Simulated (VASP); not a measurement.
# Ca7MoF16 (a cell with a defect) in VASP: notebook

Ca7MoF16 (a cell with a defect) is run at these levels: PBEsol, PBEsol+D3(BJ); tasks: single point.

All numbers are computed with VASP 6.6.1; they aren't measurements. Logs are shortened: lines on timing, memory, paths and dates and some standing lists are left out, and cuts for length are marked.

## (1) The cell of the first run

The cell holds a defect, 24 atoms: a = 10.843 Å, b = 5.421 Å, c = 5.421 Å, α = 90.00°, β = 90.00°, γ = 90.00°.

## (2) Single point, PBEsol

INCAR reads:

```
ALGO = Normal
EDIFF = 1E-6
ENCUT = 520
GGA = PS
GGA_COMPAT = F
ISIF = 2
ISMEAR = 1
ISYM = 0
LASPH = T
LCHARG = F
LREAL = F
LWAVE = F
NBANDS = 116
NELECT = 195.0
NELM = 120
PREC = Accurate
SIGMA = 0.05
```

KPOINTS reads:

```
Automatic mesh
0
Gamma
  1 1 1
  0.25 0.25 0.25
```

POSCAR reads:

```
Ca7MoF16
1.0
   10.8426760000      0.0000000000      0.0000000000
    0.0000000000      5.4213380000      0.0000000000
    0.0000000000      0.0000000000      5.4213380000
F Ca Mo
16 7 1
Direct
    0.3813530000      0.2582650000      0.2638230000
    0.8759570000      0.2294180000      0.2605410000
    0.1336290000      0.7490700000      0.2545250000
    0.6231340000      0.7504950000      0.2355240000
    0.1262280000      0.2482150000      0.7800330000
    0.6246420000      0.2468780000      0.7818940000
    0.1293200000      0.2457980000      0.2501590000
    0.6188470000      0.2503460000      0.2551890000
    0.3694750000      0.7561150000      0.7169560000
    0.8720990000      0.7548920000      0.7479950000
    0.3750890000      0.7382870000      0.2677200000
    0.8728470000      0.7743510000      0.2642910000
    0.3744420000      0.2624990000      0.7556850000
    0.8775750000      0.2411440000      0.7518560000
    0.1359890000      0.7535890000      0.7485020000
    0.6205710000      0.7648430000      0.7573500000
    0.0041750000      0.9997520000      0.9799560000
    0.4993330000      0.9822590000      0.9981280000
    0.2432110000      0.4964930000      0.0160800000
    0.7407900000      0.5139420000      0.0033930000
    0.2635580000      0.0066230000      0.4893500000
    0.7421540000      0.0099990000      0.4927970000
    0.0084630000      0.4899320000      0.4957700000
    0.4912260000      0.4878910000      0.5022070000
```

Potentials or basis: VASP PAW PBE potentials, release 64 (F, Ca_sv, Mo_sv).

The run is started by

```bash
$ cat potpaw_PBE.64/F/POTCAR potpaw_PBE.64/Ca_sv/POTCAR potpaw_PBE.64/Mo_sv/POTCAR > POTCAR
$ mpirun -np 1 vasp_std > vasp.out
```

OUTCAR:

```text
EDIFF = 1E-6
   ENCUT = 520
   GGA = PS
   ISIF = 2
   ISMEAR = 1
   ISYM = 0
   LASPH = T
   LREAL = F
   NELECT = 195.0
   NELM = 120
   PREC = Accurate

 ion  position               nearest neighbor table
   1  0.381  0.258  0.264-  24 2.15  21 2.23  19 2.39  18 2.44
   2  0.876  0.229  0.261-  22 2.26  23 2.38  17 2.41
   3  0.134  0.749  0.255-  19 2.23  23 2.35  21 2.36  17 2.46
   4  0.623  0.750  0.236-  20 2.20  18 2.24  22 2.36  24 2.48
   5  0.126  0.248  0.780-  17 2.18  19 2.25  23 2.39  21 2.53
   6  0.625  0.247  0.782-  20 2.26  18 2.30  22 2.39  24 2.47
   7  0.129  0.246  0.250-  19 2.23  23 2.29  21 2.34  17 2.40
   8  0.619  0.250  0.255-  22 2.27  24 2.32  20 2.38  18 2.39
   9  0.369  0.756  0.717-  21 2.16  24 2.28  18 2.41
  10  0.872  0.755  0.748-  17 2.32  20 2.38  22 2.41  23 2.47
  11  0.375  0.738  0.268-  21 2.24  24 2.25  19 2.37  18 2.39
  12  0.873  0.774  0.264-  22 2.27  17 2.43  20 2.46  23 2.47
  13  0.374  0.262  0.756-  24 2.23  21 2.34  19 2.37  18 2.42
  14  0.878  0.241  0.752-  17 2.26  22 2.39  23 2.40  20 2.50
  15  0.136  0.754  0.749-  17 2.32  19 2.32  21 2.40  23 2.42
  16  0.621  0.765  0.757-  18 2.20  20 2.31  22 2.36  24 2.48
  17  0.004  1.000  0.980-   5 2.18  14 2.26  10 2.32  15 2.32   7 2.40   2 2.41  12 2.43   3 2.46

  18  0.499  0.982  0.998-  16 2.20   4 2.24   6 2.30  11 2.39   8 2.39   9 2.41  13 2.42   1 2.44

  19  0.243  0.496  0.016-   3 2.23   7 2.23   5 2.25  15 2.32  11 2.37  13 2.37   1 2.39
  20  0.741  0.514  0.003-   4 2.20   6 2.26  16 2.31  10 2.38   8 2.38  12 2.46  14 2.50
  21  0.264  0.007  0.489-   9 2.16   1 2.23  11 2.24  13 2.34   7 2.34   3 2.36  15 2.40   5 2.53

  22  0.742  0.010  0.493-   2 2.26   8 2.27  12 2.27  16 2.36   4 2.36  14 2.39   6 2.39  10 2.41

  23  0.008  0.490  0.496-   7 2.29   3 2.35   2 2.38   5 2.39  14 2.40  15 2.42  12 2.47  10 2.47

  24  0.491  0.488  0.502-   1 2.15  13 2.23  11 2.25   9 2.28   8 2.32   6 2.47  16 2.48   4 2.48

IMPORTANT INFORMATION: All symmetrisations will be switched off!
NOSYMM: (Re-)initialisation of all symmetry stuff for point group C_1.

----------------------------------------------------------------------------------------

                                     Primitive cell

  volume of cell :     318.6761

  direct lattice vectors                    reciprocal lattice vectors
    10.842676000  0.000000000  0.000000000     0.092228155  0.000000000  0.000000000
     0.000000000  5.421338000  0.000000000     0.000000000  0.184456309  0.000000000
     0.000000000  0.000000000  5.421338000     0.000000000  0.000000000  0.184456309

  length of vectors
    10.842676000  5.421338000  5.421338000     0.092228155  0.184456309  0.184456309

  position of ions in fractional coordinates (direct lattice)
     0.381353000  0.258265000  0.263823000
[... 112 lines left out ...]
   NELECT =     195.0000    total number of electrons
   NUPDOWN=      -1.0000    fix difference up-down
   EMIN   =  10.00;   EMAX   =-10.00  energy-range for DOS
   EFERMI =   0.00;   METHOD = LEGACY
   ISMEAR =     1;   SIGMA  =   0.05  broadening in eV -4-tet -1-fermi 0-gaus
   EFERMI_NEDOS =   21; number of points for ismear=-14 and -15
   IALGO  =     38    algorithm
   IMIX   =      4    mixing-type and parameters
     AMIX     =   0.40;   BMIX     =  1.00
     AMIX_MAG =   1.60;   BMIX_MAG =  1.00
  volume/ion in A,a.u.               =      13.28        89.61
  Fermi-wavevector in a.u.,A,eV,Ry     =   1.389856  2.626447 26.282380  1.931700
  Thomas-Fermi vector in A             =   2.513847
   LORBIT       =      0    0 simple, 1 ext, 2 COOP (PROOUT), +10 PAW based schemes
   GGA     = PS    functional components
   LHFCALC =     F    Hartree Fock is set to
   AEXX    =    0.0000 exact exchange contribution
   IVDW    =     0    specifies the selected vdW correction
   LEPSILON=     F    determine dielectric tensor
   LRPA    =     F    only Hartree local field effects (RPA)
 non-spin polarized calculation
 Methfessel and Paxton  Order N= 1 SIGMA  =   0.05
  energy-cutoff  :      520.00
  volume of cell :      318.68
 maximum number of plane-waves:      8589
 NGX is ok and might be reduce to    80
   NGX = 41   NGY = 21   NGZ = 21

 number of electron     195.0000004 magnetization

 Free energy of the ion-electron system (eV)
  ---------------------------------------------------
  ext. energy  EPLUGINS =         0.00000000
  ---------------------------------------------------
  free energy    TOTEN  =      -145.69619947 eV

  energy without entropy =     -145.67583468  energy(sigma->0) =     -145.68941120

 E-fermi :   1.9445     XC(G=0): -10.0705

 val. band max:        1.9324931770   @ k =   0.2500   0.2500   0.2500
 cond. band min:       3.0391227612   @ k =   0.2500   0.2500  -0.2500
 fundamental gap:      1.1066295843
 Fermi energy:         1.9444614302

 k-point     1 :       0.2500    0.2500    0.2500
  band No.  band energies     occupation
      1     -60.1747      2.00000
      2     -37.2909      2.00000
      3     -36.4459      2.00000
      4     -36.2867      2.00000
      5     -36.1265      2.00000
      6     -35.7812      2.00000
[... 437 lines left out ...]
    108       8.4233      0.00000
    109       8.5832      0.00000
 [bands above 109 left out]

------------------------ aborting loop because EDIFF is reached ----------------------------------------

  FORCE on cell =-STRESS in cart. coord.  units (eV):
  Direction    XX          YY          ZZ          XY          YZ          ZX
  --------------------------------------------------------------------------------------
  -------------------------------------------------------------------------------------
  Total      -11.6771432    -10.1021452     -9.7077006     -0.2379541     -0.2520051     -0.7088706
  in kB      -58.7080612    -50.7895940    -48.8064820     -1.1963393     -1.2669822     -3.5639214
  external PRESSURE =     -52.7680457 kB  Pullay stress =       0.0000000 kB

 VOLUME and BASIS-vectors are now :
 -----------------------------------------------------------------------------
  energy-cutoff  :      520.00
  volume of cell :      318.68
      direct lattice vectors                 reciprocal lattice vectors
    10.842676000  0.000000000  0.000000000     0.092228155  0.000000000  0.000000000
     0.000000000  5.421338000  0.000000000     0.000000000  0.184456309  0.000000000
     0.000000000  0.000000000  5.421338000     0.000000000  0.000000000  0.184456309

 POSITION                                       TOTAL-FORCE (eV/Angst)
 -----------------------------------------------------------------------------------
      4.13489      1.40014      1.43027         0.874355      0.610107      0.380583
      9.49772      1.24375      1.41248        -0.241911      1.000335     -0.311274
      1.44890      4.06096      1.37987         0.098413      0.077501     -0.049868
      6.75644      4.06869      1.27686        -1.254342     -0.571828      1.288596
      1.36865      1.34566      4.22882         0.708322      0.349962     -0.951650
      6.77279      1.33841      4.23891        -1.245945      0.751399     -1.346637
[... 16 lines left out ...]
      0.09176      2.65609      2.68774        -0.999006      0.359236      0.309020
      5.32620      2.64502      2.72263         0.375621      0.628251      0.146490
 -----------------------------------------------------------------------------------
    total drift:                                0.001341      0.001188      0.000304

  FREE ENERGIE OF THE ION-ELECTRON SYSTEM (eV)
  ---------------------------------------------------
  free  energy   TOTEN  =      -145.6961994662 eV

  energy  without entropy=     -145.6758346757  energy(sigma->0) =     -145.68941120
```

Wall time 11 min (1 thread of Intel Xeon 8259CL, shared host); peak memory 0.4 GiB.

Results:

- Free energy: -145.6962 eV
- Largest force: 2.712 eV/Å

Forces on the atoms (eV/Å):
```
F    0.874  0.610  0.381
F   -0.242  1.000 -0.311
F    0.098  0.078 -0.050
F   -1.254 -0.572  1.289
F    0.708  0.350 -0.952
F   -1.246  0.751 -1.347
F    0.440 -0.070  0.422
F   -1.263  0.927  1.035
F    1.763 -1.367  0.540
F   -0.216 -0.387  0.176
F    1.343 -0.867 -0.129
F   -0.121 -0.977 -0.403
F    1.132  0.650 -0.806
F   -0.438  0.470 -0.055
F    0.047 -0.154 -0.009
F   -0.972 -1.172 -1.160
Ca  -0.929 -0.470  0.755
Ca  -0.062  0.486 -0.006
Ca  -0.890  0.345 -0.590
Ca   2.490 -0.327 -0.144
Ca  -2.679 -0.015  0.416
Ca   2.039 -0.277  0.493
Ca  -0.999  0.359  0.309
Mo   0.376  0.628  0.146
```

Caveat: the k points lie up to 0.58 Å⁻¹ apart, too coarse for converged energies and pressures of a metal; the cell carries a net charge on a neutralising background, which shifts energy and pressure; the cell is charged against a uniform background, so pressure and absolute levels hang on convention; the PAW data sets were made with another functional, which shifts forces and pressure a little; an odd number of electrons without spin polarisation forces a metal; a magnetic or distorted state may lie lower.

[end of part 1 of 2]
